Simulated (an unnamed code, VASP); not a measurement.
**One calculation of WC, two programs**

Contents of INCAR:

```
ALGO = Normal
EDIFF = 1E-7
ENCUT = 520
GGA = PS
ISIF = 2
ISMEAR = 0
LASPH = True
LCHARG = True
LELF = True
LREAL = False
LVHAR = True
LWAVE = False
NBANDS = 16
NELM = 60
PREC = Accurate
SIGMA = 0.15
```

The input KPOINTS:

```
k-points
0
Gamma
  18 18 18
```

The input POSCAR:

```
WC
1.0
    0.0000000000      2.1926840000      2.1926840000
    2.1926840000      0.0000000000      2.1926840000
    2.1926840000      2.1926840000      0.0000000000
W C
1 1
Direct
    0.0114015517      0.0114015517     -0.0114015517
    0.5000000000      0.5000000000      0.5000000000
```

Input for the unnamed code:

```yaml
crystal:
  lattice:
    - [0.0, 2.192684, 2.192684]
    - [2.192684, 0.0, 2.192684]
    - [2.192684, 2.192684, 0.0]
  atoms:
    - { symbol: W, position: [0.0114015517, 0.0114015517, -0.0114015517] }
    - { symbol: C, position: [0.5, 0.5, 0.5] }
basis:
  ecutwfc: 420
kpoints:
  mp_grid: { grid: [18, 18, 18] }
hamiltonian:
  xc: pbesol
scf:
  occupations: { method: gaussian, width: 0.15 }
output:
  forces: true
  stress: true
  eigenvalues: true
```

Change from the starting cell: all W atoms moved -0.050 Å, as atom 1 towards its neighbour atom 2 (C) at 2.193 Å.

Alike in both runs: task single point; functional PBEsol; k mesh 18 × 18 × 18; occupations gaussian, width 0.15 eV; no spin polarisation.

```csv
,VASP,unnamed code
version,VASP 6.6.1,unnamed code
potentials or method,"VASP PAW PBE potentials, release 64 (W_sv, C)","scalar-relativistic, plane waves, PAW"
plane-wave cutoff (eV),520,420
valence electrons in the cell,18,18
```

```csv
,VASP,unnamed code,unnamed code less VASP
gap on the k mesh at the Fermi level (eV),none,none,-
pressure (GPa),-8.7,-9.7,-0.99
"traceless stress, the component that is largest in VASP (GPa)",0.92,0.91,-0.009
rms of the force components (eV/Å),0.180,0.178,-0.0026
```

VASP's potentials were made for PBE, not for PBEsol. Atom by atom the forces differ by 0.003 eV/Å (rms over components). A gap of «none» marks a metal or a gap that the smearing closes.

Neither program's run includes spin-orbit coupling.

Cost of the runs:

- unnamed code: 8.2 s of wall time on 1 thread (processor not recorded), started by `dft run input.yaml --threads 1 --pin off --max-ram 1228MiB --backend cpu --events-out ev --progress --plain --runs-dir out`.

Each time is that of a single run on a host shared with other jobs, which can slow it. A time includes anything else that the run computed. The unnamed code was a development build.
